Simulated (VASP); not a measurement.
# HWCl6 (P312) in VASP: relaxation of cell and atoms with PBE

Aim: the relaxation of cell and atoms of HWCl6 with PBE.

Everything below comes from runs of VASP 6.6.1. Logs are shortened: lines on timing, memory, paths and dates and some standing lists are left out, and cuts for length are marked.

## 1. The cell of the first run

It takes space group P312 (No. 149, trigonal). Conventional cell: a = 6.339 Å, b = 6.339 Å, c = 5.923 Å, α = 90.00°, β = 90.00°, γ = 120.00°. Within 3.5 Å of H (site symmetry 32) lie 6 Cl at 2.69 Å. W (site symmetry 32) has 6 Cl at 2.33 Å within 3.1 Å. Cl (site symmetry 1) has 1 W at 2.33 Å and 1 H at 2.69 Å and 11 Cl at 3.22 to 4.01 Å within 4.1 Å.

The cell was generated, and may not be a known phase.

## 2. Relaxation of cell and atoms, PBE

File INCAR:

```
ALGO = Normal ; EDIFF = 1E-7
EDIFFG = -0.08 ; ENCUT = 500
GGA = PE ; GGA_COMPAT = False
IBRION = 2 ; ISIF = 3
ISMEAR = 0 ; LASPH = True
LCHARG = False ; LREAL = False
LWAVE = False ; NELM = 120
NELMIN = 4 ; NSW = 36
PREC = Accurate ; SIGMA = 0.15
```

File KPOINTS:

```
k-points
0
Gamma
  2 2 2
```

File POSCAR:

```
HWCl6
1.0
    6.3385213100      0.0000000000      0.0000000000
   -3.1692606500      5.4893204700      0.0000000000
    0.0000000000      0.0000000000      5.9229535400
H W Cl
1 1 6
Direct
    0.0000000000      0.0000000000      0.5000000000
    0.3333333300      0.6666666700      0.0000000000
    0.0444860000      0.6838229900      0.2296669900
    0.0444860000      0.3606630100      0.7703330100
    0.3161770100      0.9555140000      0.7703330100
    0.3161770100      0.3606630100      0.2296669900
    0.6393369900      0.9555140000      0.2296669900
    0.6393369900      0.6838229900      0.7703330100
```

Potentials or basis: VASP PAW PBE potentials, release 64 (H, W_sv, Cl).

Command:

```bash
cat potpaw_PBE.64/H/POTCAR potpaw_PBE.64/W_sv/POTCAR potpaw_PBE.64/Cl/POTCAR > POTCAR
mpirun -np 1 vasp_std > vasp.out
```

OUTCAR:

```text
EDIFF = 1E-7
   EDIFFG = -0.08
   ENCUT = 500
   GGA = PE
   IBRION = 2
   ISIF = 3
   ISMEAR = 0
   LASPH = True
   LREAL = False
   NELM = 120
   NELMIN = 4
   NSW = 36
   PREC = Accurate

 ion  position               nearest neighbor table
   1  0.000  0.000  0.500-
   2  0.333  0.667  0.000-   5 2.33   3 2.33   4 2.33   7 2.33   6 2.33   8 2.33
   3  0.044  0.684  0.230-   2 2.33
   4  0.044  0.361  0.770-   2 2.33
   5  0.316  0.956  0.770-   2 2.33
   6  0.316  0.361  0.230-   2 2.33
   7  0.639  0.956  0.230-   2 2.33
   8  0.639  0.684  0.770-   2 2.33

  LATTYP: Found a hexagonal cell.
 ALAT       =     6.3385213100
 C/A-ratio  =     0.9344377419

  Lattice vectors:

 A1 = (   6.3385213100,   0.0000000000,   0.0000000000)
 A2 = (  -3.1692606500,   5.4893204700,   0.0000000000)
 A3 = (   0.0000000000,   0.0000000000,   5.9229535400)

Analysis of symmetry for initial positions (statically):
=====================================================================
 Subroutine PRICEL returns:
 Original cell was already a primitive cell.

 Routine SETGRP: Setting up the symmetry group for a
 hexagonal supercell.

 Subroutine GETGRP returns: Found  6 space group operations
 (whereof  6 operations were pure point group operations)
 out of a pool of 24 trial point group operations.

The static configuration has the point symmetry D_3 .

Analysis of symmetry for dynamics (positions and initial velocities):
=====================================================================
 Subroutine PRICEL returns:
 Original cell was already a primitive cell.

 Routine SETGRP: Setting up the symmetry group for a
 hexagonal supercell.

 Subroutine GETGRP returns: Found  6 space group operations
 (whereof  6 operations were pure point group operations)
 out of a pool of 24 trial point group operations.

The dynamic configuration has the point symmetry D_3 .

 Subroutine INISYM returns: Found  6 space group operations
 (whereof  6 operations are pure point group operations),
 and found     1 'primitive' translations

----------------------------------------------------------------------------------------

                                     Primitive cell

  volume of cell :     206.0843

  direct lattice vectors                    reciprocal lattice vectors
     6.338521310  0.000000000  0.000000000     0.157765503  0.091085955  0.000000000
    -3.169260650  5.489320470  0.000000000     0.000000000  0.182171911  0.000000000
     0.000000000  0.000000000  5.922953540     0.000000000  0.000000000  0.168834686

  length of vectors
     6.338521310  6.338521302  5.922953540     0.182171911  0.182171911  0.168834686

  position of ions in fractional coordinates (direct lattice)
     0.000000000  0.000000000  0.500000000
     0.333333330  0.666666670  0.000000000
     0.044486000  0.683822990  0.229666990
     0.044486000  0.360663010  0.770333010
     0.316177010  0.955514000  0.770333010
     0.316177010  0.360663010  0.229666990
     0.639336990  0.955514000  0.229666990
     0.639336990  0.683822990  0.770333010

  ion indices of the primitive-cell ions
   primitive index   ion index
                 1           1
                 2           2
                 3           3
                 4           4
                 5           5
                 6           6
                 7           7
                 8           8

----------------------------------------------------------------------------------------

 KPOINTS: k-points

Automatic generation of k-mesh.
 Grid dimensions read from file:
 generate k-points for:    2    2    2

 Generating k-lattice:

  Cartesian coordinates                     Fractional coordinates (reciprocal lattice)
     0.078882751  0.045542978  0.000000000     0.500000000  0.000000000  0.000000000
     0.000000000  0.091085955  0.000000000     0.000000000  0.500000000  0.000000000
     0.000000000  0.000000000  0.084417343     0.000000000  0.000000000  0.500000000

  Length of vectors
     0.091085955  0.091085955  0.084417343

  Shift w.r.t. Gamma in fractional coordinates (k-lattice)
     0.000000000  0.000000000  0.000000000

 Subroutine IBZKPT returns following result:
 ===========================================

 Found      4 irreducible k-points:

 Following reciprocal coordinates:
            Coordinates               Weight
  0.000000  0.000000  0.000000      1.000000
  0.500000 -0.000000  0.000000      3.000000
  0.000000  0.000000  0.500000      1.000000
  0.500000 -0.000000  0.500000      3.000000
   k-points           NKPTS =      4   k-points in BZ     NKDIM =      4   number of bands    NBANDS=     34
   number of dos      NEDOS =    301   number of ions     NIONS =      8
   total plane-waves  NPLWV = 110592
   dimension x,y,z NGX =    48 NGY =   48 NGZ =   48
   dimension x,y,z NGXF=    96 NGYF=   96 NGZF=   96
   ions per type =               1   1   6
   NGX,Y,Z   is equivalent  to a cutoff of  12.59, 12.59, 13.47 a.u.
   NGXF,Y,Z  is equivalent  to a cutoff of  25.18, 25.18, 26.95 a.u.
 SYSTEM =  unknown system
   PREC   = accura    normal or accurate (medium, high low for compatibility)
   ISTART =      0    job   : 0-new  1-cont  2-samecut
   ICHARG =      2    charge: 1-file 2-atom 10-const
   ISPIN  =      1    spin polarized calculation?
   LNONCOLLINEAR =      F non collinear calculations
   LSORBIT =      F    spin-orbit coupling
   LASPH  =      T    aspherical Exc in radial PAW
   ENCUT  =  500.0 eV  36.75 Ry    6.06 a.u.  11.56 11.56 10.80*2*pi/ulx,y,z
   NELM   =    120;   NELMIN=  4; NELMDL= -5     # of ELM steps
   EDIFF  = 0.1E-06   stopping-criterion for ELM
   LREAL  =      F    real-space projection
   EDIFFG = -.8E-01   stopping-criterion for IOM
   NSW    =     36    number of steps for IOM
   IBRION =      2    ionic relax: 0-MD 1-quasi-New 2-CG
   NFREE  =      1    steps in history (QN), initial steepest desc. (CG)
   ISIF   =      3    stress and relaxation
   ISYM   =      2    0-nonsym 1-usesym 2-fastsym
   POTIM  = 0.5000    time-step for ionic-motion
   TEBEG  =    0.0;   TEEND  =   0.0 temperature during run
   PSTRESS=    0.0 pullay stress
   NELECT =      57.0000    total number of electrons
   NUPDOWN=      -1.0000    fix difference up-down
   EMIN   =  10.00;   EMAX   =-10.00  energy-range for DOS
   EFERMI =   0.00;   METHOD = LEGACY
   ISMEAR =     0;   SIGMA  =   0.15  broadening in eV -4-tet -1-fermi 0-gaus
   EFERMI_NEDOS =   21; number of points for ismear=-14 and -15
   IALGO  =     38    algorithm
   IMIX   =      4    mixing-type and parameters
     AMIX     =   0.40;   BMIX     =  1.00
     AMIX_MAG =   1.60;   BMIX_MAG =  1.00
  volume/ion in A,a.u.               =      25.76       173.84
  Fermi-wavevector in a.u.,A,eV,Ry     =   1.066641  2.015659 15.479653  1.137722
  Thomas-Fermi vector in A             =   2.202232
   LORBIT       =      0    0 simple, 1 ext, 2 COOP (PROOUT), +10 PAW based schemes
   GGA     = PE    functional components
   LHFCALC =     F    Hartree Fock is set to
   AEXX    =    0.0000 exact exchange contribution
   IVDW    =     0    specifies the selected vdW correction
   LEPSILON=     F    determine dielectric tensor
   LRPA    =     F    only Hartree local field effects (RPA)
 conjugate gradient relaxation of ions
 non-spin polarized calculation
 Gauss-broadening in eV      SIGMA  =   0.15
  energy-cutoff  :      500.00
  volume of cell :      206.08
 maximum number of plane-waves:      5235
 NGX is ok and might be reduce to    48
   NGX = 23   NGY = 23   NGZ = 21

--------------------------------------- Ionic step        1  -------------------------------------------

 number of electron      56.9999997 magnetization

 Free energy of the ion-electron system (eV)
  ---------------------------------------------------
  ext. energy  EPLUGINS =         0.00000000
  ---------------------------------------------------
  free energy    TOTEN  =       -30.58821113 eV

  energy without entropy =      -30.55515691  energy(sigma->0) =      -30.57168402

------------------------ aborting loop because EDIFF is reached ----------------------------------------

  FORCE on cell =-STRESS in cart. coord.  units (eV):
  Direction    XX          YY          ZZ          XY          YZ          ZX
  --------------------------------------------------------------------------------------
  -------------------------------------------------------------------------------------
  Total       -0.9880811     -0.9880811     -1.9418268     -0.0000000      0.0000000      0.0000000
  in kB       -7.6817173     -7.6817173    -15.0964974     -0.0000000      0.0000000      0.0000000
  external PRESSURE =     -10.1533107 kB  Pullay stress =       0.0000000 kB

 VOLUME and BASIS-vectors are now :
 -----------------------------------------------------------------------------
  energy-cutoff  :      500.00
  volume of cell :      206.08
      direct lattice vectors                 reciprocal lattice vectors
     6.338521310  0.000000000  0.000000000     0.157765503  0.091085955  0.000000000
    -3.169260650  5.489320470  0.000000000     0.000000000  0.182171911  0.000000000
     0.000000000  0.000000000  5.922953540     0.000000000  0.000000000  0.168834686
[... 169 lines left out ...]
 POSITION                                       TOTAL-FORCE (eV/Angst)
 -----------------------------------------------------------------------------------
      0.00000     -0.00000      2.89966         0.000000     -0.000000     -0.000000
     -0.00000      3.64881     -0.00000         0.000000     -0.000000      0.000000
     -1.89706      3.73143      1.32545        -0.016473     -0.055624      0.071255
     -0.87698      1.96460      4.47387        -0.056408      0.013546     -0.071255
     -1.02008      5.25040      4.47387         0.039936      0.042078     -0.071255
      0.87698      1.96460      1.32545         0.056408      0.013546      0.071255
      1.02008      5.25040      1.32545        -0.039936      0.042078      0.071255
      1.89706      3.73143      4.47387         0.016473     -0.055624     -0.071255
 -----------------------------------------------------------------------------------
    total drift:                                0.000041     -0.000024     -0.000000

  FREE ENERGIE OF THE ION-ELECTRON SYSTEM (eV)
  ---------------------------------------------------
  free  energy   TOTEN  =       -30.6136628152 eV

  energy  without entropy=      -30.5813225126  energy(sigma->0) =      -30.59749266

--------------------------------------- Ionic step        6  -------------------------------------------

 number of electron      56.9999997 magnetization

 Free energy of the ion-electron system (eV)
  ---------------------------------------------------
  ext. energy  EPLUGINS =         0.00000000
  ---------------------------------------------------
  free energy    TOTEN  =       -30.62046145 eV

  energy without entropy =      -30.58643637  energy(sigma->0) =      -30.60344891

 E-fermi :   1.0646     XC(G=0):  -8.2091

 val. band max:        1.0135969451   @ k =   0.0000   0.0000   0.0000
 cond. band min:       1.1777078886   @ k =   0.5000  -0.0000   0.0000
 fundamental gap:      0.1641109435
 Fermi energy:         1.0645919694

 k-point     1 :       0.0000    0.0000    0.0000
  band No.  band energies     occupation
      1     -75.0311      2.00000
      2     -39.1748      2.00000
      3     -39.0863      2.00000
      4     -39.0862      2.00000
      5     -14.6459      2.00000
      6     -13.7542      2.00000
[... 26 lines left out ...]
     33       4.7737      0.00000
     34       4.7737      0.00000

 k-point     2 :       0.5000   -0.0000    0.0000
  band No.  band energies     occupation
      1     -75.0311      2.00000
      2     -39.1748      2.00000
      3     -39.0863      2.00000
      4     -39.0863      2.00000
      5     -14.4822      2.00000
      6     -13.8222      2.00000
[... 26 lines left out ...]
     33       4.9961      0.00000
     34       5.1862      0.00000

 k-point     3 :       0.0000    0.0000    0.5000
  band No.  band energies     occupation
      1     -75.0311      2.00000
      2     -39.1749      2.00000
      3     -39.0862      2.00000
      4     -39.0862      2.00000
      5     -14.4976      2.00000
      6     -13.7856      2.00000
[... 26 lines left out ...]
     33       5.2236      0.00000
     34       5.2236      0.00000

 k-point     4 :       0.5000   -0.0000    0.5000
  band No.  band energies     occupation
      1     -75.0311      2.00000
      2     -39.1748      2.00000
      3     -39.0863      2.00000
      4     -39.0862      2.00000
      5     -14.3617      2.00000
      6     -13.8426      2.00000
[... 48 lines left out ...]
 POSITION                                       TOTAL-FORCE (eV/Angst)
 -----------------------------------------------------------------------------------
     -3.14853      5.45341      2.89341         0.000000      0.000000     -0.000000
     -0.00000      3.63561      5.78681        -0.000000      0.000000      0.000000
     -1.89673      3.71158      1.32655        -0.017172     -0.045453      0.063032
     -0.88257      1.95500      4.46026        -0.047949      0.007855     -0.063032
     -1.01416      5.24023      4.46026         0.030777      0.037597     -0.063032
      0.88257      1.95500      1.32655         0.047949      0.007855      0.063032
      1.01416      5.24023      1.32655        -0.030777      0.037597      0.063032
      1.89673      3.71158      4.46026         0.017172     -0.045453     -0.063032
 -----------------------------------------------------------------------------------
    total drift:                                0.000040     -0.000023      0.000000

  FREE ENERGIE OF THE ION-ELECTRON SYSTEM (eV)
  ---------------------------------------------------
  free  energy   TOTEN  =       -30.6204614459 eV

  energy  without entropy=      -30.5864363667  energy(sigma->0) =      -30.60344891

 reached required accuracy - stopping structural energy minimisation
```

It took 4 min on 1 thread of Intel Xeon 8481C, shared host; peak memory 0.34 GiB.

What came out:

| Item | Value |
| --- | --- |
| Free energy | -30.6205 eV |
| Relaxed volume | 24.84 Å³/atom |
| Relaxed cell | a = 6.297 Å, b = 6.297 Å, c = 5.787 Å, α = 90.00°, β = 90.00°, γ = 120.00° |
| Space group after relaxing (to 0.1 Å) | P312 (No. 149) |
| Energy gained by relaxing | 4.0 meV/atom |
| Ionic steps | 6 |
| Pressure after relaxing | -0.1 GPa |
| Largest force after relaxing | 0.080 eV/Å |
| Band gap on the k mesh | zero (an odd number of electrons rules out a gap without spin polarisation) |

Forces on the atoms (eV/Å):
```
H    0.000  0.000  0.000
W    0.000  0.000  0.000
Cl  -0.017 -0.045  0.063
Cl  -0.048  0.008 -0.063
Cl   0.031  0.038 -0.063
Cl   0.048  0.008  0.063
Cl  -0.031  0.038  0.063
Cl   0.017 -0.045 -0.063
```

Step by step:
```csv
step,energy change (eV),largest force (eV/Å),pressure (GPa),volume (Å³)
1,0.0000,0.1764,-1.02,206.08
2,-0.0064,0.3262,0.78,201.25
3,-0.0130,0.1522,0.01,203.23
4,-0.0194,0.1210,-0.05,202.43
5,-0.0255,0.0919,-0.19,200.60
6,-0.0323,0.0796,-0.14,198.72
```

Final structure:
```xyz
8
Lattice="6.2971 0.0000 0.0000 -3.1485 5.4534 0.0000 0.0000 0.0000 5.7868" Properties=species:S:1:pos:R:3 pbc="T T T"
H    -3.1485    5.4534    2.8934
W     0.0000    3.6356    5.7868
Cl   -1.8967    3.7116    1.3265
Cl   -0.8826    1.9550    4.4603
Cl   -1.0142    5.2402    4.4603
Cl    0.8826    1.9550    1.3265
Cl    1.0142    5.2402    1.3265
Cl    1.8967    3.7116    4.4603
```

Caveat: the k points lie up to 0.58 Å⁻¹ apart in the final cell, too coarse for converged energies and pressures of a metal; spin-orbit coupling is left out, which moves the levels of the heavy elements; an odd number of electrons without spin polarisation forces a metal; a magnetic or distorted state may lie lower; the relaxation stopped at a loose force limit of 0.08 eV/Å, so its end isn't a converged minimum.

The gap in the log of VASP goes by the Fermi energy; the results here count the filled bands.